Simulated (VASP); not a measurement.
Write the native input for VASP 6.6.1 that does the following.

```
Task                    : single point
Functional              : PBEsol
Potentials or basis     : VASP PAW PBE potentials, release 64 (Ge_d)
Cutoff                  : 410 eV
k mesh                  : 12 × 12 × 12
Occupations             : gaussian, width 0.1 eV
Spin                    : no spin polarisation
Dipole correction       : no
k mesh for the DOS      : 18 × 18 × 18
Occupations for the DOS : tetrahedron
Further INCAR settings  : ALGO = Normal; EDIFF = 1e-06
```

The system is Ge.

```
Ge
1.0
     0.00000    2.83788    2.83788
     2.83788    0.00000    2.83788
     2.83788    2.83788    0.00000
Ge
2
Direct
  0.00000 0.00000 0.00000
  0.25000 0.25000 0.25000
```

These files were run (other wordings do the same):

POSCAR

```
Ge
1.0
    0.0000000000      2.8378824611      2.8378824611
    2.8378824611      0.0000000000      2.8378824611
    2.8378824611      2.8378824611      0.0000000000
Ge
2
Direct
    0.0000000000      0.0000000000      0.0000000000
    0.2500000000      0.2500000000      0.2500000000
```

INCAR.step1

```
PREC = Accurate ; ENCUT = 410
EDIFF = 1E-6 ; ISMEAR = 0
SIGMA = 0.1 ; LREAL = F
LASPH = T ; NELM = 120
ALGO = Normal ; ISIF = 2
LWAVE = F ; LCHARG = T
GGA = PS ; NBANDS = 21
GGA_COMPAT = F ; NEDOS = 2001
LORBIT = 11
```

KPOINTS.step1

```
regular mesh
0
Gamma
  12 12 12
```

INCAR.step2

```
PREC = Accurate ; ENCUT = 410
EDIFF = 1E-6 ; ISMEAR = -5
SIGMA = 0.1 ; LREAL = F
LASPH = T ; NELM = 120
ALGO = Normal ; ISIF = 2
LWAVE = F ; LCHARG = F
GGA = PS ; LORBIT = 11
NEDOS = 2001 ; ICHARG = 11
GGA_COMPAT = F
```

KPOINTS.step2

```
regular mesh
0
Gamma
  18 18 18
```

Potentials or basis: VASP PAW PBE potentials, release 64 (Ge_d).

Launch:

```sh
$ cat potpaw_PBE.64/Ge_d/POTCAR > POTCAR
$ cp INCAR.step1 INCAR
$ cp KPOINTS.step1 KPOINTS
$ mpirun -np 1 vasp_std > vasp.out
$ cp INCAR.step2 INCAR
$ cp KPOINTS.step2 KPOINTS
$ mpirun -np 1 vasp_std > vasp.out
```

Results of the run:

| Item | Value |
| --- | --- |
| Valence electrons inside the program's atomic spheres | Ge 12.40 |

Wall time 97 s on 1 thread of Intel Xeon 8481C (shared host), peak memory 0.21 GiB.
